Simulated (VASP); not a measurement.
# Hf (Im-3m) in VASP: a series of runs

Hf is run at these levels: r2SCAN; tasks: single point.

Program: VASP 6.6.1. These are calculated values, not measurements. Logs are shortened: lines on timing, memory, paths and dates and some standing lists are left out, and cuts for length are marked.

**1. The cell of the first run**

The structure is cubic, space group Im-3m (No. 229). The conventional cell has a = 3.294 Å, b = 3.294 Å, c = 3.294 Å, α = 90.00°, β = 90.00°, γ = 90.00°. Hf (site symmetry m-3m) has 14 Hf at 2.85 to 3.29 Å within 3.8 Å.

This isn't the form of Hf at room conditions, which is hcp.

**2. Single point, r2SCAN**

Input file POSCAR:

```
Hf
1.0
   -1.6469647361      1.6469647361      1.6469647361
    1.6469647361     -1.6469647361      1.6469647361
    1.6469647361      1.6469647361     -1.6469647361
Hf
1
Direct
    0.0000000000      0.0000000000      0.0000000000
```

Input file INCAR.step1:

```
PREC = Accurate
ENCUT = 550
ISMEAR = 0
SIGMA = 0.1
LREAL = F
LASPH = T
NELM = 120
NBANDS = 11
GGA = PE
ALGO = Normal
EDIFF = 1E-5
LWAVE = T
LCHARG = F
GGA_COMPAT = F
```

Input file INCAR.step2:

```
PREC = Accurate
ENCUT = 550
EDIFF = 1E-6
ISMEAR = 0
SIGMA = 0.1
LREAL = F
LASPH = T
NELM = 120
ALGO = Normal
ISIF = 2
LWAVE = F
LCHARG = T
METAGGA = R2SCAN
LMIXTAU = T
LELF = T
LVHAR = T
NBANDS = 11
ISTART = 1
GGA_COMPAT = F
```

Input file KPOINTS:

```
Automatic mesh
0
Gamma
  18 18 18
```

Potentials or basis: VASP PAW PBE potentials, release 64 (Hf_pv).

Run with:

```bash
> cat potpaw_PBE.64/Hf_pv/POTCAR > POTCAR
> cp INCAR.step1 INCAR
> mpirun -np 1 vasp_std > vasp.out
> cp INCAR.step2 INCAR
> mpirun -np 1 vasp_std > vasp.out
```

OUTCAR:

```text
PREC = Accurate
   ENCUT = 550
   EDIFF = 1E-6
   ISMEAR = 0
   LREAL = F
   LASPH = T
   NELM = 120
   ISIF = 2
   METAGGA = R2SCAN
   ISTART = 1

 ion  position               nearest neighbor table
   1  0.000  0.000  0.000-

  LATTYP: Found a body centered cubic cell.
 ALAT       =     3.2939294722

  Lattice vectors:

 A1 = (  -1.6469647361,   1.6469647361,   1.6469647361)
 A2 = (   1.6469647361,  -1.6469647361,   1.6469647361)
 A3 = (   1.6469647361,   1.6469647361,  -1.6469647361)

Analysis of symmetry for initial positions (statically):
=====================================================================
 Subroutine PRICEL returns:
 Original cell was already a primitive cell.

 Routine SETGRP: Setting up the symmetry group for a
 body centered cubic supercell.

 Subroutine GETGRP returns: Found 48 space group operations
 (whereof 48 operations were pure point group operations)
 out of a pool of 48 trial point group operations.

The static configuration has the point symmetry O_h .

Analysis of symmetry for dynamics (positions and initial velocities):
=====================================================================
 Subroutine PRICEL returns:
 Original cell was already a primitive cell.

 Routine SETGRP: Setting up the symmetry group for a
 body centered cubic supercell.

 Subroutine GETGRP returns: Found 48 space group operations
 (whereof 48 operations were pure point group operations)
 out of a pool of 48 trial point group operations.

The dynamic configuration has the point symmetry O_h .

 Subroutine INISYM returns: Found 48 space group operations
 (whereof 48 operations are pure point group operations),
 and found     1 'primitive' translations

----------------------------------------------------------------------------------------

                                     Primitive cell

  volume of cell :      17.8695

  direct lattice vectors                    reciprocal lattice vectors
    -1.646964736  1.646964736  1.646964736     0.000000000  0.303588771  0.303588771
     1.646964736 -1.646964736  1.646964736     0.303588771  0.000000000  0.303588771
     1.646964736  1.646964736 -1.646964736     0.303588771  0.303588771  0.000000000

  length of vectors
     2.852626601  2.852626601  2.852626601     0.429339357  0.429339357  0.429339357

  position of ions in fractional coordinates (direct lattice)
     0.000000000  0.000000000  0.000000000

  ion indices of the primitive-cell ions
   primitive index   ion index
                 1           1

----------------------------------------------------------------------------------------

 KPOINTS: Automatic mesh

Automatic generation of k-mesh.
 Grid dimensions read from file:
 generate k-points for:   18   18   18

 Generating k-lattice:

  Cartesian coordinates                     Fractional coordinates (reciprocal lattice)
     0.000000000  0.016866043  0.016866043     0.055555556  0.000000000  0.000000000
     0.016866043  0.000000000  0.016866043     0.000000000  0.055555556  0.000000000
     0.016866043  0.016866043  0.000000000     0.000000000  0.000000000  0.055555556

  Length of vectors
     0.023852187  0.023852187  0.023852187

  Shift w.r.t. Gamma in fractional coordinates (k-lattice)
     0.000000000  0.000000000  0.000000000

 Subroutine IBZKPT returns following result:
 ===========================================

 Found    195 irreducible k-points:

 Following reciprocal coordinates:
            Coordinates               Weight
  0.000000  0.000000  0.000000      1.000000
  0.055556  0.000000  0.000000     12.000000
  0.111111  0.000000  0.000000     12.000000
  0.166667  0.000000  0.000000     12.000000
  0.222222  0.000000  0.000000     12.000000
  0.277778  0.000000  0.000000     12.000000
[... 16 lines left out ...]
  0.333333  0.111111  0.000000     48.000000
  0.388889  0.111111 -0.000000     48.000000
 [... further k-points ...]
   k-points           NKPTS =    195   k-points in BZ     NKDIM =    195   number of bands    NBANDS=     11
   number of dos      NEDOS =    301   number of ions     NIONS =      1
   total plane-waves  NPLWV =  13824
   dimension x,y,z NGX =    24 NGY =   24 NGZ =   24
   dimension x,y,z NGXF=    48 NGYF=   48 NGZF=   48
   ions per type =               1
   NGX,Y,Z   is equivalent  to a cutoff of  13.99, 13.99, 13.99 a.u.
   NGXF,Y,Z  is equivalent  to a cutoff of  27.97, 27.97, 27.97 a.u.
 SYSTEM =  unknown system
   PREC   = accura    normal or accurate (medium, high low for compatibility)
   ISTART =      1    job   : 0-new  1-cont  2-samecut
   ICHARG =      0    charge: 1-file 2-atom 10-const
   ISPIN  =      1    spin polarized calculation?
   LNONCOLLINEAR =      F non collinear calculations
   LSORBIT =      F    spin-orbit coupling
   LASPH  =      T    aspherical Exc in radial PAW
   ENCUT  =  550.0 eV  40.42 Ry    6.36 a.u.   5.45  5.45  5.45*2*pi/ulx,y,z
   NELM   =    120;   NELMIN=  2; NELMDL=  0     # of ELM steps
[... 32 lines left out ...]
 Gauss-broadening in eV      SIGMA  =   0.10
  energy-cutoff  :      550.00
  volume of cell :       17.87
 maximum number of plane-waves:       539
 NGX is ok and might be reduce to    24

 number of electron      10.0000001 magnetization

 Free energy of the ion-electron system (eV)
  ---------------------------------------------------
  ext. energy  EPLUGINS =         0.00000000
  ---------------------------------------------------
  free energy    TOTEN  =       -44.59915894 eV

  energy without entropy =      -44.59231850  energy(sigma->0) =      -44.59573872

 E-fermi :   6.0678     XC(G=0): -13.3622

 val. band max:        6.0627007144   @ k =  -0.3333   0.3333   0.1111
 cond. band min:       6.0817760757   @ k =   0.2778   0.2222   0.0556
 fundamental gap:      0.0190753613
 Fermi energy:         6.0678123632

 k-point     1 :       0.0000    0.0000    0.0000
  band No.  band energies     occupation
      1     -23.9648      2.00000
      2     -23.9648      2.00000
      3     -23.9648      2.00000
      4      -1.9471      2.00000
      5       7.9951      0.00000
      6       7.9951      0.00000
      7       7.9951      0.00000
      8      11.5084      0.00000
      9      11.5084      0.00000
     10      19.0318      0.00000
     11      21.1949      0.00000

 k-point     2 :       0.0556    0.0000    0.0000
  band No.  band energies     occupation
      1     -24.0237      2.00000
      2     -23.9815      2.00000
      3     -23.9654      2.00000
      4      -1.7894      2.00000
      5       7.8761      0.00000
      6       7.9490      0.00000
      7       8.1483      0.00000
      8      11.2979      0.00000
      9      11.5005      0.00000
     10      19.0317      0.00000
     11      21.3587      0.00000

 k-point     3 :       0.1111    0.0000    0.0000
  band No.  band energies     occupation
      1     -24.1902      2.00000
      2     -24.0292      2.00000
      3     -23.9673      2.00000
      4      -1.3352      2.00000
      5       7.5532      0.00000
      6       7.7592      0.00000
      7       8.6032      0.00000
      8      10.8978      0.00000
      9      11.4911      0.00000
     10      19.0316      0.00000
     11      21.7889      0.00000

 k-point     4 :       0.1667    0.0000    0.0000
  band No.  band energies     occupation
      1     -24.4375      2.00000
      2     -24.1014      2.00000
      3     -23.9701      2.00000
      4      -0.6435      2.00000
      5       7.1049      0.00000
      6       7.3582      0.00000
      7       9.3459      0.00000
      8      10.6897      0.00000
      9      11.5140      0.00000
     10      19.0318      0.00000
     11      22.2541      0.00000
[... 239 lines left out ...]
 k-point    22 :       0.2778    0.1111   -0.0000
  band No.  band energies     occupation
      1     -25.2893      2.00000
      2     -24.4064      2.00000
      3     -24.0523      2.00000
      4       1.9608      2.00000
      5       5.6862      2.00000
      6       6.2839      0.00224
      7      10.8986      0.00000
      8      12.5434      0.00000
      9      13.5402      0.00000
     10      19.0317      0.00000
     11      20.6612      0.00000

 k-point    23 :       0.3333    0.1111    0.0000
  band No.  band energies     occupation
      1     -25.4686      2.00000
      2     -24.4908      2.00000
      3     -24.0574      2.00000
      4       2.2202      2.00000
      5       5.4559      2.00000
      6       6.6974      0.00000
      7      11.2249      0.00000
      8      12.7057      0.00000
      9      14.9327      0.00000
     10      19.0316      0.00000
     11      19.8365      0.00000

 k-point    24 :       0.3889    0.1111   -0.0000
  band No.  band energies     occupation
      1     -25.5829      2.00000
      2     -24.5458      2.00000
      3     -24.0606      2.00000
      4       2.2639      2.00000
      5       5.3088      2.00000
      6       7.2669      0.00000
      7      11.3268      0.00000
      8      12.9179      0.00000
      9      16.1172      0.00000
     10      19.0313      0.00000
     11      19.3289      0.00000

 [... further k-points ...]

------------------------ aborting loop because EDIFF is reached ----------------------------------------

  FORCE on cell =-STRESS in cart. coord.  units (eV):
  Direction    XX          YY          ZZ          XY          YZ          ZX
  --------------------------------------------------------------------------------------
  -------------------------------------------------------------------------------------
  Total        3.3389966      3.3389966      3.3389966      0.0000000      0.0000000      0.0000000
  in kB      299.3737191    299.3737191    299.3737191      0.0000000      0.0000000      0.0000000
  external PRESSURE =     299.3737191 kB  Pullay stress =       0.0000000 kB

 VOLUME and BASIS-vectors are now :
 -----------------------------------------------------------------------------
  energy-cutoff  :      550.00
  volume of cell :       17.87
      direct lattice vectors                 reciprocal lattice vectors
    -1.646964736  1.646964736  1.646964736     0.000000000  0.303588771  0.303588771
     1.646964736 -1.646964736  1.646964736     0.303588771  0.000000000  0.303588771
     1.646964736  1.646964736 -1.646964736     0.303588771  0.303588771  0.000000000

 POSITION                                       TOTAL-FORCE (eV/Angst)
 -----------------------------------------------------------------------------------
      0.00000      0.00000      0.00000        -0.000000      0.000000      0.000000
 -----------------------------------------------------------------------------------
    total drift:                                0.000000      0.000000      0.000000

  FREE ENERGIE OF THE ION-ELECTRON SYSTEM (eV)
  ---------------------------------------------------
  free  energy   TOTEN  =       -44.5991589385 eV

  energy  without entropy=      -44.5923185042  energy(sigma->0) =      -44.59573872
```

Run time: 1.7 min. Hardware: 1 thread of Intel Xeon 8481C, shared host; peak memory 0.18 GiB.

Results:

| Item | Value |
| --- | --- |
| Free energy | -44.5992 eV |
| Pressure | 29.9 GPa |
| Band gap on the k mesh | zero (bands 5 and 6 overlap by 2.83 eV) |

Caveat: the cell stands under pressure; the PAW data sets were made with another functional, which shifts forces and pressure a little; spin-orbit coupling is left out, which moves the levels of the heavy elements.

**3. Single point, r2SCAN**

This run uses another cell than the first one, of 20.04 Å³/atom.

Input file POSCAR:

```
Hf
1.0
   -1.7111378071      1.7111378071      1.7111378071
    1.7111378071     -1.7111378071      1.7111378071
    1.7111378071      1.7111378071     -1.7111378071
Hf
1
Direct
    0.0000000000      0.0000000000      0.0000000000
```

Input file INCAR.step1:

```
PREC     = Accurate       # precision mode
ENCUT    = 550            # plane-wave cutoff, eV
ISMEAR   = 0              # smearing method
SIGMA    = 0.1            # smearing width, eV
LREAL    = False          # projectors in reciprocal space
LASPH    = True           # aspherical terms in the spheres
NELM     = 120            # most SCF steps
NBANDS   = 11             # bands
GGA      = PE             # functional
ALGO     = Normal         # electronic algorithm
EDIFF    = 1E-5           # SCF threshold, eV
LWAVE    = True           # write WAVECAR
LCHARG   = False          # write CHGCAR
GGA_COMPAT= False
```

Input file INCAR.step2:

```
PREC     = Accurate       # precision mode
ENCUT    = 550            # plane-wave cutoff, eV
EDIFF    = 1E-6           # SCF threshold, eV
ISMEAR   = 0              # smearing method
SIGMA    = 0.1            # smearing width, eV
LREAL    = False          # projectors in reciprocal space
LASPH    = True           # aspherical terms in the spheres
NELM     = 120            # most SCF steps
ALGO     = Normal         # electronic algorithm
ISIF     = 2              # what is computed and relaxed
LWAVE    = False          # write WAVECAR
LCHARG   = False          # write CHGCAR
METAGGA  = R2SCAN         # meta-GGA
LMIXTAU  = True         
NBANDS   = 11             # bands
ISTART   = 1            
GGA_COMPAT= False
```

KPOINTS is that of step 2.

Potentials or basis: VASP PAW PBE potentials, release 64 (Hf_pv).

Run with:

```bash
> cat potpaw_PBE.64/Hf_pv/POTCAR > POTCAR
> cp INCAR.step1 INCAR
> mpirun -np 1 vasp_std > vasp.out
> cp INCAR.step2 INCAR
> mpirun -np 1 vasp_std > vasp.out
```

Run time: 1.8 min. Hardware: 1 thread of Intel Xeon 8481C, shared host; peak memory 0.18 GiB.

The run converged. Its results:

```
Free energy            : -44.8746 eV
Pressure               : 11.8 GPa
Band gap on the k mesh : zero (bands 5 and 6 overlap by 2.60 eV)
```

Levels at points of the mesh, in eV from the Fermi level:
| k point | band 1 | band 2 | band 3 | band 4 | band 5 | band 6 | band 7 | band 8 | band 9 | band 10 |
| --- | --- | --- | --- | --- | --- | --- | --- | --- | --- | --- |
| (0.00, 0.00, 0.00) | -30.52 | -30.52 | -30.52 | -7.72 | 1.86 | 1.86 | 1.86 | 5.01 | 5.01 | 12.56 |
| (0.50, 0.00, 0.00) | -31.72 | -30.89 | -30.53 | -3.84 | -0.60 | 1.36 | 4.96 | 6.07 | 8.97 | 11.49 |
| (0.50, 0.50, 0.50) | -31.34 | -31.34 | -31.34 | -3.24 | -3.24 | 7.97 | 7.97 | 7.97 | 8.50 | 8.50 |

Caveat: the cell stands under pressure; the PAW data sets were made with another functional, which shifts forces and pressure a little; spin-orbit coupling is left out, which moves the levels of the heavy elements.

**4. Single point, r2SCAN**

This run uses another cell than the first one, of 16.27 Å³/atom.

Input file POSCAR:

```
Hf
1.0
   -1.5962554990      1.5962554990      1.5962554990
    1.5962554990     -1.5962554990      1.5962554990
    1.5962554990      1.5962554990     -1.5962554990
Hf
1
Direct
    0.0000000000      0.0000000000      0.0000000000
```

Input file INCAR.step1:

```
  ALGO = Normal
  EDIFF = 1E-5
  ENCUT = 550
  GGA = PE
  GGA_COMPAT = F
  ISMEAR = 0
  LASPH = T
  LCHARG = F
  LREAL = F
  LWAVE = T
  NBANDS = 11
  NELM = 120
  PREC = Accurate
  SIGMA = 0.1
```

Input file INCAR.step2:

```
  ALGO = Normal
  EDIFF = 1E-6
  ENCUT = 550
  GGA_COMPAT = F
  ISIF = 2
  ISMEAR = 0
  ISTART = 1
  LASPH = T
  LCHARG = T
  LELF = T
  LMIXTAU = T
  LREAL = F
  LVHAR = T
  LWAVE = F
  METAGGA = R2SCAN
  NBANDS = 11
  NELM = 120
  PREC = Accurate
  SIGMA = 0.1
```

Input file KPOINTS:

```
k-points
0
Gamma
  18 18 18
```

Run with:

```bash
> cat potpaw_PBE.64/Hf_pv/POTCAR > POTCAR
> cp INCAR.step1 INCAR
> mpirun -np 1 vasp_std > vasp.out
> cp INCAR.step2 INCAR
> mpirun -np 1 vasp_std > vasp.out
```

It took 88 s on 1 thread of Intel Xeon 8481C, shared host; peak memory 0.17 GiB.

The run converged. Its results:

| Item | Value |
| --- | --- |
| Free energy | -44.2064 eV |
| Pressure | 50.0 GPa |
| Band gap on the k mesh | zero (bands 5 and 6 overlap by 3.00 eV) |

Levels at points of the mesh, in eV from the Fermi level:
| k point | band 1 | band 2 | band 3 | band 4 | band 5 | band 6 | band 7 | band 8 | band 9 | band 10 |
| --- | --- | --- | --- | --- | --- | --- | --- | --- | --- | --- |
| (0.00, 0.00, 0.00) | -29.70 | -29.70 | -29.70 | -8.25 | 1.89 | 1.89 | 1.89 | 5.73 | 5.73 | 13.19 |
| (0.50, 0.00, 0.00) | -31.98 | -30.39 | -29.74 | -4.70 | -1.21 | 2.77 | 5.92 | 7.25 | 11.14 | 12.59 |
| (0.50, 0.50, 0.50) | -31.21 | -31.21 | -31.21 | -4.54 | -4.54 | 9.76 | 9.76 | 9.76 | 10.80 | 10.80 |

Caveat: the cell stands under pressure; the PAW data sets were made with another functional, which shifts forces and pressure a little; spin-orbit coupling is left out, which moves the levels of the heavy elements.

**5. Single point, r2SCAN**

This run uses another cell than the first one, of 22.15 Å³/atom.

Input file POSCAR:

```
Hf
1.0
   -1.7692147400      1.7692147400      1.7692147400
    1.7692147400     -1.7692147400      1.7692147400
    1.7692147400      1.7692147400     -1.7692147400
Hf
1
Direct
    0.0000000000      0.0000000000      0.0000000000
```

Input file INCAR.step1:

```
SYSTEM = Hf
ALGO     = Normal         ! electronic algorithm
EDIFF    = 1E-5           ! SCF threshold, eV
ENCUT    = 550            ! plane-wave cutoff, eV
GGA      = PE             ! functional
GGA_COMPAT= .False.      
ISMEAR   = 0              ! smearing method
LASPH    = .True.         ! aspherical terms in the spheres
LCHARG   = .False.        ! write CHGCAR
LREAL    = .False.        ! projectors in reciprocal space
LWAVE    = .True.         ! write WAVECAR
NBANDS   = 11             ! bands
NELM     = 120            ! most SCF steps
PREC     = Accurate       ! precision mode
SIGMA    = 0.1            ! smearing width, eV
```

Input file INCAR.step2:

```
SYSTEM = Hf
ALGO     = Normal         ! electronic algorithm
EDIFF    = 1E-6           ! SCF threshold, eV
ENCUT    = 550            ! plane-wave cutoff, eV
GGA_COMPAT= .False.      
ISIF     = 2              ! what is computed and relaxed
ISMEAR   = 0              ! smearing method
ISTART   = 1            
LASPH    = .True.         ! aspherical terms in the spheres
LCHARG   = .True.         ! write CHGCAR
LELF     = .True.         ! ELF
LMIXTAU  = .True.       
LREAL    = .False.        ! projectors in reciprocal space
LVHAR    = .True.       
LWAVE    = .False.        ! write WAVECAR
METAGGA  = R2SCAN         ! meta-GGA
NBANDS   = 11             ! bands
NELM     = 120            ! most SCF steps
PREC     = Accurate       ! precision mode
SIGMA    = 0.1            ! smearing width, eV
```

Input file KPOINTS:

```
k-points
0
Gamma
  18 18 18
  0 0 0
```

Run with:

```bash
> cat potpaw_PBE.64/Hf_pv/POTCAR > POTCAR
> cp INCAR.step1 INCAR
> mpirun -np 1 vasp_std > vasp.out
> cp INCAR.step2 INCAR
> mpirun -np 1 vasp_std > vasp.out
```

It took 2.3 min on 1 thread of Intel Xeon 8481C, shared host; peak memory 0.18 GiB.

Results (log left out):

```yaml
Free_energy: -44.9446 eV
Pressure: -0.4 GPa
Band_gap_on_the_k_mesh: zero (bands 5 and 6 overlap by 2.57 eV)
```

Levels at points of the mesh, in eV from the Fermi level:
```csv
k point,band 1,band 2,band 3,band 4,band 5,band 6,band 7,band 8,band 9,band 10
"(0.00, 0.00, 0.00)",-30.94,-30.94,-30.94,-7.42,1.78,1.78,1.78,4.63,4.63,12.18
"(0.50, 0.00, 0.00)",-31.80,-31.21,-30.94,-3.50,-0.40,0.90,4.51,5.52,8.02,10.93
"(0.50, 0.50, 0.50)",-31.54,-31.54,-31.54,-2.75,-2.75,7.17,7.17,7.17,7.58,7.58
```

Caveat: the PAW data sets were made with another functional, which shifts forces and pressure a little; spin-orbit coupling is left out, which moves the levels of the heavy elements.

**6. Overview**

```tsv
cell	gap on the mesh (eV)	pressure (GPa)
a = 2.853 Å, angles 109.5°, 1 atom	none	29.9
a = 2.964 Å, angles 109.5°, 1 atom	none	11.8
a = 2.765 Å, angles 109.5°, 1 atom	none	50.0
a = 3.064 Å, angles 109.5°, 1 atom	none	-0.4
```

Alike in all rows: task single point; level r2SCAN; potentials or basis VASP PAW PBE potentials, release 64 (Hf_pv); no spin polarisation; k mesh 18 × 18 × 18; cutoff (eV) 550; smearing gaussian 0.1 eV.

Caveats: the PAW data sets were made with another functional, which shifts forces and pressure a little; spin-orbit coupling is left out, which moves the levels of the heavy elements; the cell stands under pressure (at least some runs).

Total energies depend on the potentials used, so only differences within one code and one set of settings carry meaning.
